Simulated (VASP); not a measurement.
Input of a VASP 6.6.1 run:

File INCAR:

```
PREC = Accurate
ENCUT = 840
EDIFF = 1E-6
ISMEAR = -1
SIGMA = 0.03
LREAL = False
LASPH = True
NELM = 120
ALGO = Normal
ISIF = 2
LWAVE = False
LCHARG = True
GGA = PE
LELF = True
LVHAR = True
NBANDS = 15
GGA_COMPAT = False
```

KPOINTS

```
Automatic mesh
0
Gamma
  9 9 9
```

POSCAR

```
MgO
1.0
    0.0000000000      2.1080000000      2.1080000000
    2.1080000000      0.0000000000      2.1080000000
    2.1080000000      2.1080000000      0.0000000000
Mg O
1 1
Direct
    0.0000000000      0.0000000000      0.0000000000
    0.5000000000      0.5000000000      0.5000000000
```

Potentials or basis: VASP PAW PBE potentials, release 64 (Mg_sv, O).

The run is started by

```console
$ cat potpaw_PBE.64/Mg_sv/POTCAR potpaw_PBE.64/O/POTCAR > POTCAR
$ mpirun -np 1 vasp_std > vasp.out
```

**Question.** What does it give for the band gap on the k mesh?

**Answer.** 4.71 eV.

**Question.** What does it give for the pressure?

**Answer.** 4.3 GPa.

Caveat: the cell stands under pressure. PBE gaps usually lie below the measured ones, often by a third to a half.

Run time: the PBE single point behind this (2 atoms in its input) needed 17 s of wall time on one MPI rank of Intel Xeon Platinum 8259CL (Skylake/Cascade Lake). The host was shared with other jobs.
